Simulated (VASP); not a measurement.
The system is Pd.

```
Pd
1.0
     2.38317    0.00000    0.00000
    -1.19159    2.06389    0.00000
     0.00000    0.00000    2.29692
Pd
1
Direct
  0.00000 0.00000 0.00000
```

This isn't the form of Pd at room conditions, which is fcc.

Base run:

```yaml
Program: VASP 6.6.1
Functional: PBE
Potentials_or_basis: VASP PAW PBE potentials, release 64 (Pd)
Cutoff: 500 eV
k_mesh: 16 × 16 × 15
Occupations: fermi-dirac, width 0.08 eV
Spin: no spin polarisation
```

Its results: band gap on the k mesh zero (bands 5 and 6 overlap by 4.04 eV); pressure 151.2 GPa.

Problem. The run is repeated on the same cell with these changes: functional from PBE to PBEsol; k mesh from 16 × 16 × 15 to 20 × 20 × 19. What comes out?

Solution. Band gap on the k mesh zero (bands 5 and 6 overlap by 3.93 eV); pressure 136.3 GPa.

Several settings changed at once.

Caveats: the cell stands under pressure; the PAW data sets were made with another functional, which shifts forces and pressure a little (at least some runs).

Wall time of the runs: PBE single point, 42 s; PBEsol single point, 69 s. They ran on one MPI rank of Intel Xeon 8259CL. Launch command: `mpirun -np 1 vasp_std > vasp.out`. Each time covers all that its run computed. The hosts were shared, so the times are rough.
